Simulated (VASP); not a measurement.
Crystal: GeSe2.

```
Ge Se
1.0
    -2.75365    2.75365    4.96870
     2.75365   -2.75365    4.96870
     2.75365    2.75365   -4.96870
Ge Se
2 4
Cartesian
  0.0000 0.0000 4.9687
  2.7536 0.0000 2.4844
  1.4660 -1.3218 6.2427
  1.4319 1.2876 -1.2740
  1.2876 4.0754 1.2740
  1.3218 1.4660 3.6947
```

| Property | Result |
| --- | --- |
| Program | VASP 6.6.1 |
| Task | relaxation of cell and atoms |
| Functional | PBE |
| Potentials or basis | VASP PAW PBE potentials, release 64 (Ge_d, Se) |
| Cutoff | 600 eV |
| k mesh | 4 × 4 × 4 |
| Occupations | gaussian, width 0.1 eV |
| Spin | no spin polarisation |

At the start: pressure 4.5 GPa; volume 25.12 Å³/atom.

Q: Where does the relaxation end?

A: Over 22 steps the energy falls by 47.1 meV/atom and the volume is 29.64 Å³/atom (+18.0 %); space group I-4 (No. 82, to 0.1 Å) before, I-42d (No. 122, to 0.1 Å).

Step by step:
```tsv
step	energy change (eV)	largest force (eV/Å)	pressure (GPa)	volume (Å³)
1	0.0000	0.3686	4.53	150.70
2	-0.1009	0.6662	-1.82	166.74
3	-0.1419	0.3928	0.14	160.76
4	-0.1680	0.3194	0.14	162.22
5	-0.2113	0.1578	0.16	166.62
6	-0.2142	0.1669	0.22	168.07
7	-0.2300	0.1111	-0.20	170.81
8	-0.2372	0.1581	-0.72	174.51
9	-0.2463	0.1260	-0.52	174.45
10	-0.2556	0.1523	0.02	174.32
11	-0.2564	0.1878	0.22	174.26
12	-0.2641	0.1481	0.19	174.88
13	-0.2777	0.0529	0.02	176.64
14	-0.2789	0.0657	-0.03	177.33
15	-0.2800	0.0554	-0.02	177.27
16	-0.2818	0.0422	0.09	177.09
17	-0.2818	0.0466	0.14	177.04
18	-0.2824	0.0422	-0.07	177.83
19	-0.2824	0.0407	0.00	177.74
20	-0.2824	0.0417	-0.11	177.80
21	-0.2824	0.0410	-0.05	177.77
22	-0.2829	0.0215	-0.03	177.85
```

Final structure:
```
CELL_PARAMETERS angstrom
-3.04125 3.04125 4.80727
3.04125 -3.04125 4.80727
3.04125 3.04125 -4.80727
ATOMIC_POSITIONS crystal
Ge 0.50000 0.50000 0.00000
Ge 0.25000 0.75000 0.50000
Se 0.37341 0.85788 0.98271
Se 0.14212 0.12484 0.51554
Se 0.87516 0.39070 0.01729
Se 0.60930 0.62659 0.48446
```

Caveat: the volume moved by over 15 % at a fixed basis, so the end points are rough.

Run time: the PBE cell relaxation behind this (6 atoms in its input) needed 13 min on one MPI rank of AMD EPYC 9R45 (Zen 5). Launch command: `mpirun -np 1 vasp_std > vasp.out`. The host was shared with other jobs.
